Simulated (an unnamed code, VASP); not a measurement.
## One calculation of Ca2Ta, two programs

Contents of INCAR:

```
  PREC = Accurate
  ENCUT = 600
  EDIFF = 1E-7
  ISMEAR = 0
  SIGMA = 0.1
  LREAL = F
  LASPH = T
  NELM = 100
  ALGO = Fast
  ISIF = 3
  LWAVE = F
  LCHARG = F
  GGA = PE
  IBRION = 2
  NSW = 90
  EDIFFG = -0.04
```

File KPOINTS:

```
Automatic mesh
0
Gamma
  4 4 4
```

File POSCAR:

```
Ca2Ta
1.0
    0.0000000000      4.1935053131      4.1935053131
    4.1935053131      0.0000000000      4.1935053131
    4.1935053131      4.1935053131      0.0000000000
Ca Ta
4 2
Direct
    0.6250000000      0.6250000000      0.6250000000
    0.1250000000      0.6250000000      0.6250000000
    0.6250000000      0.6250000000      0.1250000000
    0.6250000000      0.1250000000      0.6250000000
    0.0000000000      0.0000000000      0.0000000000
    0.2500000000      0.2500000000      0.2500000000
```

Input for the unnamed code:

```yaml
crystal:
  lattice:
    - [0.0, 4.1935053131, 4.1935053131]
    - [4.1935053131, 0.0, 4.1935053131]
    - [4.1935053131, 4.1935053131, 0.0]
  atoms:
    - { symbol: Ca, position: [0.625, 0.625, 0.625] }
    - { symbol: Ca, position: [0.125, 0.625, 0.625] }
    - { symbol: Ca, position: [0.625, 0.625, 0.125] }
    - { symbol: Ca, position: [0.625, 0.125, 0.625] }
    - { symbol: Ta, position: [0.0, 0.0, 0.0] }
    - { symbol: Ta, position: [0.25, 0.25, 0.25] }
basis:
  ecutwfc: 420
kpoints:
  mp_grid: { grid: [4, 4, 4] }
hamiltonian:
  xc: pbe
scf:
  occupations: { method: gaussian, width: 0.1 }
  lower_state_search: "off"
output:
  forces: true
  stress: true
  eigenvalues: true
relax:
  adjacent_minimum: "off"
  f_tol: 0.04
  max_steps: 70
  cell: { stress_tol: 0.4 }
```

Alike in both runs: task relaxation of cell and atoms; functional PBE; k mesh 4 × 4 × 4; occupations gaussian, width 0.1 eV; no spin polarisation.

|  | VASP | unnamed code |
| --- | --- | --- |
| version | VASP 6.6.1 | unnamed code |
| potentials or method | VASP PAW PBE potentials, release 64 (Ca_sv, Ta_pv) | scalar-relativistic, plane waves, PAW |
| plane-wave cutoff (eV) | 600 | 420 |
| valence electrons in the cell | 62 | 66 |

|  | VASP | unnamed code | unnamed code less VASP |
| --- | --- | --- | --- |
| gap on the k mesh at the Fermi level, each at its own relaxed structure (eV) | none | none | - |
| relaxed volume (Å³/atom) | 27.50 | 27.42 | -0.082 |
| relaxed length of the cell vector where the two differ most in proportion (Å) | 6.157 | 6.151 | -0.0061 |

A gap of «none» marks a metal or a gap that the smearing closes. VASP's potentials hold 62 valence electrons a cell and the unnamed code's 66, so a difference there can come from the potentials and not from the codes.

Neither program's run includes spin-orbit coupling.

How long it took:

|  | unnamed code | VASP |
| --- | --- | --- |
| wall time | 13 s | not given |
| run on | 1 thread | 1 core |
| processor | Arm Neoverse V1 | Intel Xeon 6975P-C (Granite Rapids) |
| launch command | `dft run input.yaml --threads 1 --pin off --max-ram 2560MiB --backend cpu --events-out ev --progress --plain --runs-dir out` | `mpirun -np 1 vasp_std > vasp.out` |

Each time is that of a single run on a shared host, so it is rough. The unnamed code's time covers its whole relaxation, of 3 steps. The unnamed code was a development build.
